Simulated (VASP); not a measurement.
# SiO2 (R32) in VASP: settings compared

The runs below take SiO2 through single point, relaxation of cell and atoms, with PBE+D3(BJ), PBE.

All numbers are computed with VASP 6.6.1; they aren't measurements. Logs are shortened: lines on timing, memory, paths and dates and some standing lists are left out, and cuts for length are marked.

### 1 The cell of the first run

It takes space group R32 (No. 155, trigonal). Conventional cell: a = 7.954 Å, b = 7.954 Å, c = 7.902 Å, α = 90.00°, β = 90.00°, γ = 120.00°. Within 2.2 Å of Si (site symmetry 2) lie 4 O at 1.62 to 1.63 Å. O (site symmetry 2) has 2 Si at 1.62 Å within 2.2 Å. Within 2.2 Å of O (site symmetry 2) lie 2 Si at 1.63 Å.

### 2 Single point, PBE+D3(BJ)

INCAR

```
SYSTEM = SiO2
PREC = Accurate
ENCUT = 600
EDIFF = 1E-6
ISMEAR = -1
SIGMA = 0.05
LREAL = .False.
LASPH = .True.
NELM = 120
ALGO = Normal
ISIF = 2
LWAVE = .False.
LCHARG = .False.
GGA = PE
IVDW = 12
NBANDS = 34
GGA_COMPAT = .False.
```

KPOINTS

```
Automatic mesh
0
Gamma
  5 5 5
  0 0 0
```

POSCAR

```
SiO2
1.0
    3.9767927047      2.2960023386      2.6339571798
   -3.9767927047      2.2960023386      2.6339571798
    0.0000000000     -4.5920046771      2.6339571798
Si O
3 6
Direct
    0.2838706156      0.5000000000      0.7161293844
    0.5000000000      0.7161293844      0.2838706156
    0.7161293844      0.2838706156      0.5000000000
    0.3305208377      0.6694791623      0.0000000000
    0.6694791623      0.0000000000      0.3305208377
    0.0000000000      0.3305208377      0.6694791623
    0.6930396616      0.5000000000      0.3069603384
    0.5000000000      0.3069603384      0.6930396616
    0.3069603384      0.6930396616      0.5000000000
```

Potentials or basis: VASP PAW PBE potentials, release 64 (Si, O).

On the command line:

```console
cat potpaw_PBE.64/Si/POTCAR potpaw_PBE.64/O/POTCAR > POTCAR
mpirun -np 1 vasp_std > vasp.out
```

OUTCAR:

```text
SYSTEM = SiO2
   PREC = Accurate
   ENCUT = 600
   EDIFF = 1E-6
   ISMEAR = -1
   LREAL = .False.
   LASPH = .True.
   NELM = 120
   ISIF = 2
   GGA = PE
   IVDW = 12
 IVDW          = 12

 ion  position               nearest neighbor table
   1  0.284  0.500  0.716-   4 1.62   6 1.62   9 1.63   8 1.63   2 2.98   3 2.98   2 3.09   3 3.09

   2  0.500  0.716  0.284-   4 1.62   5 1.62   9 1.63   7 1.63   1 2.98   3 2.98   1 3.09   3 3.09

   3  0.716  0.284  0.500-   5 1.62   6 1.62   7 1.63   8 1.63   1 2.98   2 2.98   1 3.09   2 3.09

   4  0.331  0.669  0.000-   1 1.62   2 1.62
   5  0.669  0.000  0.331-   3 1.62   2 1.62
   6  0.000  0.331  0.669-   3 1.62   1 1.62
   7  0.693  0.500  0.307-   3 1.63   2 1.63
   8  0.500  0.307  0.693-   3 1.63   1 1.63
   9  0.307  0.693  0.500-   1 1.63   2 1.63

  LATTYP: Found a trigonal (rhomboedric) cell.
 ALAT       =     5.2937923439
 COS(alpha) =    -0.1286573120

  Lattice vectors:

 A1 = (   3.9767927047,   2.2960023386,   2.6339571798)
 A2 = (  -3.9767927047,   2.2960023386,   2.6339571798)
 A3 = (   0.0000000000,  -4.5920046771,   2.6339571798)

Analysis of symmetry for initial positions (statically):
=====================================================================
 Subroutine PRICEL returns:
 Original cell was already a primitive cell.

 Routine SETGRP: Setting up the symmetry group for a
 trigonal (rhombohedral) supercell.

 Subroutine GETGRP returns: Found  6 space group operations
 (whereof  6 operations were pure point group operations)
 out of a pool of 12 trial point group operations.

The static configuration has the point symmetry D_3 .

Analysis of symmetry for dynamics (positions and initial velocities):
=====================================================================
 Subroutine PRICEL returns:
 Original cell was already a primitive cell.

 Routine SETGRP: Setting up the symmetry group for a
 trigonal (rhombohedral) supercell.

 Subroutine GETGRP returns: Found  6 space group operations
 (whereof  6 operations were pure point group operations)
 out of a pool of 12 trial point group operations.

The dynamic configuration has the point symmetry D_3 .

 Subroutine INISYM returns: Found  6 space group operations
 (whereof  6 operations are pure point group operations),
 and found     1 'primitive' translations

----------------------------------------------------------------------------------------

                                     Primitive cell

  volume of cell :     144.2996

  direct lattice vectors                    reciprocal lattice vectors
     3.976792705  2.296002339  2.633957180     0.125729460  0.072589938  0.126552298
    -3.976792705  2.296002339  2.633957180    -0.125729460  0.072589938  0.126552298
     0.000000000 -4.592004677  2.633957180     0.000000000 -0.145179875  0.126552298

  length of vectors
     5.293792344  5.293792344  5.293792344     0.192594601  0.192594601  0.192594601

  position of ions in fractional coordinates (direct lattice)
     0.283870616  0.500000000  0.716129384
     0.500000000  0.716129384  0.283870616
     0.716129384  0.283870616  0.500000000
     0.330520838  0.669479162  1.000000000
     0.669479162  0.000000000  0.330520838
     0.000000000  0.330520838  0.669479162
     0.693039662  0.500000000  0.306960338
     0.500000000  0.306960338  0.693039662
     0.306960338  0.693039662  0.500000000

  ion indices of the primitive-cell ions
   primitive index   ion index
                 1           1
                 2           2
                 3           3
                 4           4
                 5           5
                 6           6
                 7           7
                 8           8
                 9           9

----------------------------------------------------------------------------------------

 KPOINTS: Automatic mesh

Automatic generation of k-mesh.
 Grid dimensions read from file:
 generate k-points for:    5    5    5

 Generating k-lattice:

  Cartesian coordinates                     Fractional coordinates (reciprocal lattice)
     0.025145892  0.014517988  0.025310460     0.200000000  0.000000000  0.000000000
    -0.025145892  0.014517988  0.025310460     0.000000000  0.200000000  0.000000000
     0.000000000 -0.029035975  0.025310460    -0.000000000 -0.000000000  0.200000000

  Length of vectors
     0.038518920  0.038518920  0.038518920

  Shift w.r.t. Gamma in fractional coordinates (k-lattice)
     0.000000000  0.000000000  0.000000000

 Subroutine IBZKPT returns following result:
 ===========================================

 Found     19 irreducible k-points:

 Following reciprocal coordinates:
            Coordinates               Weight
  0.000000  0.000000  0.000000      1.000000
  0.200000  0.000000  0.000000      6.000000
  0.400000  0.000000  0.000000      6.000000
  0.200000  0.200000  0.000000      6.000000
  0.400000  0.200000 -0.000000     12.000000
 -0.400000  0.200000  0.000000     12.000000
[... 11 lines left out ...]
  0.400000  0.400000  0.400000      2.000000
 -0.400000  0.400000  0.400000      6.000000
   k-points           NKPTS =     19   k-points in BZ     NKDIM =     19   number of bands    NBANDS=     34
   number of dos      NEDOS =    301   number of ions     NIONS =      9
   total plane-waves  NPLWV =  74088
   dimension x,y,z NGX =    42 NGY =   42 NGZ =   42
   dimension x,y,z NGXF=    84 NGYF=   84 NGZF=   84
   ions per type =               3   6
   NGX,Y,Z   is equivalent  to a cutoff of  13.19, 13.19, 13.19 a.u.
   NGXF,Y,Z  is equivalent  to a cutoff of  26.38, 26.38, 26.38 a.u.
 SYSTEM =  SiO2
   PREC   = accura    normal or accurate (medium, high low for compatibility)
   ISTART =      0    job   : 0-new  1-cont  2-samecut
   ICHARG =      2    charge: 1-file 2-atom 10-const
   ISPIN  =      1    spin polarized calculation?
   LNONCOLLINEAR =      F non collinear calculations
   LSORBIT =      F    spin-orbit coupling
   LASPH  =      T    aspherical Exc in radial PAW
   ENCUT  =  600.0 eV  44.10 Ry    6.64 a.u.  10.57 10.57 10.57*2*pi/ulx,y,z
   NELM   =    120;   NELMIN=  2; NELMDL= -5     # of ELM steps
   EDIFF  = 0.1E-05   stopping-criterion for ELM
   LREAL  =      F    real-space projection
   EDIFFG = 0.1E-04   stopping-criterion for IOM
   NSW    =      0    number of steps for IOM
   IBRION =     -1    ionic relax: 0-MD 1-quasi-New 2-CG
   NFREE  =      0    steps in history (QN), initial steepest desc. (CG)
   ISIF   =      2    stress and relaxation
   ISYM   =      2    0-nonsym 1-usesym 2-fastsym
   POTIM  = 0.5000    time-step for ionic-motion
   TEBEG  =    0.0;   TEEND  =   0.0 temperature during run
   PSTRESS=    0.0 pullay stress
   NELECT =      48.0000    total number of electrons
   NUPDOWN=      -1.0000    fix difference up-down
   EMIN   =  10.00;   EMAX   =-10.00  energy-range for DOS
   EFERMI =   0.00;   METHOD = LEGACY
   ISMEAR =    -1;   SIGMA  =   0.05  broadening in eV -4-tet -1-fermi 0-gaus
   EFERMI_NEDOS =   21; number of points for ismear=-14 and -15
   IALGO  =     38    algorithm
   IMIX   =      4    mixing-type and parameters
     AMIX     =   0.40;   BMIX     =  1.00
     AMIX_MAG =   1.60;   BMIX_MAG =  1.00
  volume/ion in A,a.u.               =      16.03       108.20
  Fermi-wavevector in a.u.,A,eV,Ry     =   1.134315  2.143544 17.506201  1.286669
  Thomas-Fermi vector in A             =   2.271018
   LORBIT       =      0    0 simple, 1 ext, 2 COOP (PROOUT), +10 PAW based schemes
   GGA     = PE    functional components
   LHFCALC =     F    Hartree Fock is set to
   AEXX    =    0.0000 exact exchange contribution
   IVDW    =    12    specifies the selected vdW correction
   LEPSILON=     F    determine dielectric tensor
   LRPA    =     F    only Hartree local field effects (RPA)
 non-spin polarized calculation
  energy-cutoff  :      600.00
  volume of cell :      144.30
 maximum number of plane-waves:      4833
 NGX is ok and might be reduce to    42
   NGX = 21   NGY = 21   NGZ = 21

 number of electron      47.9999977 magnetization

 Free energy of the ion-electron system (eV)
  ---------------------------------------------------
  ext. energy  EPLUGINS =         0.00000000
  ---------------------------------------------------
  free energy    TOTEN  =       -70.97822610 eV

  energy without entropy =      -70.97822610  energy(sigma->0) =      -70.97822610

 E-fermi :   0.2861     XC(G=0):  -7.8170

 val. band max:       -0.8174734219   @ k =   0.0000   0.0000   0.0000
 cond. band min:       4.7666453171   @ k =   0.0000   0.0000   0.0000
 fundamental gap:      5.5841187390
 Fermi energy:         0.2860903836

 k-point     1 :       0.0000    0.0000    0.0000
  band No.  band energies     occupation
      1     -20.1161      2.00000
      2     -18.5939      2.00000
      3     -18.5939      2.00000
      4     -18.1597      2.00000
      5     -18.0228      2.00000
      6     -18.0228      2.00000
[... 26 lines left out ...]
     33      10.2319      0.00000
     34      10.2783      0.00000

 k-point     2 :       0.2000    0.0000    0.0000
  band No.  band energies     occupation
      1     -20.0501      2.00000
      2     -18.8642      2.00000
      3     -18.4249      2.00000
      4     -18.1430      2.00000
      5     -18.0562      2.00000
      6     -17.9907      2.00000
[... 26 lines left out ...]
     33      10.2057      0.00000
     34      10.3696      0.00000
[... 590 lines left out ...]
     33      10.9054      0.00000
     34      10.9659      0.00000

 k-point    19 :      -0.4000    0.4000    0.4000
  band No.  band energies     occupation
      1     -19.4940      2.00000
      2     -19.1567      2.00000
      3     -18.9545      2.00000
      4     -18.0958      2.00000
      5     -18.0154      2.00000
      6     -17.9972      2.00000
[... 26 lines left out ...]
     33      10.9634      0.00000
     34      11.0705      0.00000

------------------------ aborting loop because EDIFF is reached ----------------------------------------

 Edisp (eV)   -0.97141

 E8    (eV) :    -0.3234

  FORCE on cell =-STRESS in cart. coord.  units (eV):
  Direction    XX          YY          ZZ          XY          YZ          ZX
  --------------------------------------------------------------------------------------
  -------------------------------------------------------------------------------------
  Total      -0.05741    -0.05741    -0.06180    -0.00000    -0.00000     0.00000
  in kB      -0.63747    -0.63747    -0.68612    -0.00000    -0.00000     0.00000
  external pressure =       -0.65 kB  Pullay stress =        0.00 kB

 VOLUME and BASIS-vectors are now :
 -----------------------------------------------------------------------------
  energy-cutoff  :      600.00
  volume of cell :      144.30
      direct lattice vectors                 reciprocal lattice vectors
     3.976792705  2.296002339  2.633957180     0.125729460  0.072589938  0.126552298
    -3.976792705  2.296002339  2.633957180    -0.125729460  0.072589938  0.126552298
     0.000000000 -4.592004677  2.633957180     0.000000000 -0.145179875  0.126552298

 POSITION                                       TOTAL-FORCE (eV/Angst)
 -----------------------------------------------------------------------------------
     -0.85950     -1.48870      3.95094        -0.031605     -0.054742     -0.000000
     -0.85950      1.48870      3.95094        -0.031605      0.054742     -0.000000
      1.71900      0.00000      3.95094         0.063211     -0.000000      0.000000
     -1.34797      2.29600      2.63396         0.013477     -0.000000     -0.000000
      2.66238      0.01937      2.63396        -0.006739     -0.011672     -0.000000
     -1.31441     -2.31537      2.63396        -0.006739      0.011672     -0.000000
      0.76768      1.32966      3.95094        -0.001332     -0.002307     -0.000000
      0.76768     -1.32966      3.95094        -0.001332      0.002307     -0.000000
     -1.53536      0.00000      3.95094         0.002664     -0.000000     -0.000000
 -----------------------------------------------------------------------------------
    total drift:                                0.000000     -0.000000     -0.000000

  FREE ENERGIE OF THE ION-ELECTRON SYSTEM (eV)
  ---------------------------------------------------
  free  energy   TOTEN  =       -71.9496323842 eV

  energy  without entropy=      -71.9496323841  energy(sigma->0) =      -71.94963238
```

It took 97 s on 1 thread of Oxide Virtual Turin-like, shared host; peak memory 0.26 GiB.

What came out:

| Property | Result |
| --- | --- |
| Free energy | -71.9496 eV |
| Pressure | -0.1 GPa |
| Largest force | 0.063 eV/Å |
| Band gap on the k mesh | 5.58 eV |
| Dispersion energy per atom | -0.108 eV |

Forces in eV/Å, atoms in the order of the input:
```
Si  -0.032 -0.055  0.000
Si  -0.032  0.055  0.000
Si   0.063  0.000  0.000
O    0.013  0.000  0.000
O   -0.007 -0.012  0.000
O   -0.007  0.012  0.000
O   -0.001 -0.002  0.000
O   -0.001  0.002  0.000
O    0.003  0.000  0.000
```

A k mesh can miss the band edges.

### 3 Relaxation of cell and atoms, PBE+D3(BJ)

This run uses another cell than the first one, of 15.92 Å³/atom.

INCAR

```
PREC = Accurate
ENCUT = 600
EDIFF = 1E-7
ISMEAR = -1
SIGMA = 0.05
LREAL = F
LASPH = T
NELM = 120
ALGO = Normal
ISIF = 3
LWAVE = F
LCHARG = F
GGA = PE
IVDW = 12
IBRION = 2
NSW = 60
EDIFFG = -0.01
GGA_COMPAT = F
NELMIN = 4
```

KPOINTS

```
Automatic mesh
0
Gamma
  5 5 5
```

POSCAR

```
SiO2
1.0
    3.9755720963      2.2952976200      2.6165425814
   -3.9755720963      2.2952976200      2.6165425814
    0.0000000000     -4.5905952400      2.6165425814
Si O
3 6
Direct
    0.2843290800      0.5000000000      0.7156709200
    0.5000000000      0.7156709200      0.2843290800
    0.7156709200      0.2843290800      0.5000000000
    0.3335183350      0.6664816650      0.0000000000
    0.6664816650      0.0000000000      0.3335183350
    0.0000000000      0.3335183350      0.6664816650
    0.6905117700      0.5000000000      0.3094882300
    0.5000000000      0.3094882300      0.6905117700
    0.3094882300      0.6905117700      0.5000000000
```

Potentials or basis: VASP PAW PBE potentials, release 64 (Si, O).

On the command line:

```console
cat potpaw_PBE.64/Si/POTCAR potpaw_PBE.64/O/POTCAR > POTCAR
mpirun -np 1 vasp_std > vasp.out
```

Wall time 17 min (1 thread of Oxide Virtual Turin-like, shared host); peak memory 0.27 GiB.

It converged, with:

| Item | Value |
| --- | --- |
| Free energy | -71.9477 eV |
| Relaxed volume | 16.00 Å³/atom |
| Relaxed cell | a = 5.289 Å, b = 5.289 Å, c = 5.289 Å, α = 97.32°, β = 97.32°, γ = 97.32° |
| Space group after relaxing (to 0.1 Å) | R32 (No. 155) |
| Energy gained by relaxing | 3.6 meV/atom |
| Ionic steps | 16 |
| Pressure after relaxing | 0.0 GPa |
| Largest force after relaxing | 0.010 eV/Å |
| Band gap on the k mesh | 5.59 eV |
| Dispersion energy per atom | -0.108 eV |

Forces in eV/Å, atoms in the order of the input:
```
Si  -0.002 -0.003  0.000
Si  -0.002  0.003  0.000
Si   0.003  0.000  0.000
O    0.000  0.000  0.000
O    0.000  0.000  0.000
O    0.000  0.000  0.000
O   -0.005 -0.008  0.000
O   -0.005  0.008  0.000
O    0.010  0.000  0.000
```

Step by step:
```tsv
step	energy change (eV)	largest force (eV/Å)	pressure (GPa)	volume (Å³)
1	0.0000	0.4218	2.84	143.26
2	0.0332	0.4475	-4.20	149.18
3	-0.0284	0.0585	-0.17	145.61
4	-0.0284	0.0656	-0.11	145.56
5	-0.0291	0.0508	-0.07	145.33
6	-0.0296	0.0651	0.00	144.94
7	-0.0299	0.0492	0.01	144.85
8	-0.0303	0.0746	0.05	144.59
9	-0.0306	0.0673	0.03	144.57
10	-0.0313	0.0451	0.00	144.49
11	-0.0318	0.0145	-0.08	144.32
12	-0.0319	0.0154	-0.01	144.21
13	-0.0319	0.0206	0.02	144.15
14	-0.0320	0.0115	0.03	144.09
15	-0.0320	0.0197	0.04	144.02
16	-0.0320	0.0097	-0.01	144.00
```

Final structure:
```
CELL_PARAMETERS angstrom
3.97095 2.29263 2.63627
-3.97095 2.29263 2.63627
0.00000 -4.58525 2.63627
ATOMIC_POSITIONS crystal
Si 0.28352 0.50000 0.71648
Si 0.50000 0.71648 0.28352
Si 0.71648 0.28352 0.50000
O 0.33017 0.66983 0.00000
O 0.66983 0.00000 0.33017
O 0.00000 0.33017 0.66983
O 0.69337 0.50000 0.30663
O 0.50000 0.30663 0.69337
O 0.30663 0.69337 0.50000
```

Levels at points of the mesh, in eV from the valence-band top:
```csv
k point,band 21,band 22,band 23,band 24,band 25,band 26,band 27,band 28
"(0.00, 0.00, 0.00)",-0.89,-0.36,-0.36,0.00,5.59,9.14,9.18,9.31
```

[end of part 1 of 2]
